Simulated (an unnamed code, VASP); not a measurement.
Two plane-wave programs on SiC

```
Si C
1.0
     3.09115    0.00000    0.00000
    -1.54558    2.67701    0.00000
     0.00000    0.00000    5.07277
Si C
2 2
Direct
  0.33333 0.66667 0.00457
  0.66667 0.33333 0.50457
  0.33333 0.66667 0.38043
  0.66667 0.33333 0.88043
```

Alike in both runs: functional PBEsol; k mesh 8 × 8 × 6; no spin polarisation.

The unnamed code relaxed the structure, and its values are those at the end. VASP's run is a single point on that final structure, the one shown.

|  | VASP | unnamed code |
| --- | --- | --- |
| version | VASP 6.6.1 | unnamed code |
| potentials or method | VASP PAW PBE potentials, release 64 (Si, C) | PAW with the unnamed code's default frozen-core files, scalar-relativistic |
| plane-wave cutoff (eV) | 600 | 420 |
| occupations | gaussian, width 0.01 eV | fixed |
| valence electrons in the cell | 16 | 16 |

VASP gave:

* gap on the k mesh at the Fermi level (eV): 2.40
* pressure (GPa): -3.0

What did the unnamed code give for the same quantities?

gap on the k mesh at the Fermi level (eV): 2.41; pressure (GPa): -3.2.

VASP's potentials were made for PBE, not for PBEsol.

Time and hardware:

- unnamed code: 3.4 s of wall time on 2 threads of an Arm Neoverse V1, started by `dft run input.yaml --threads 2 --pin off --max-ram 6144MiB --backend cpu --events-out ev --progress --plain --runs-dir out`.

Each run was timed once on a host shared with other jobs, which can slow it. The unnamed code's time covers its whole relaxation, of 3 steps. The unnamed code was a development build. These times show the scale of the cost.
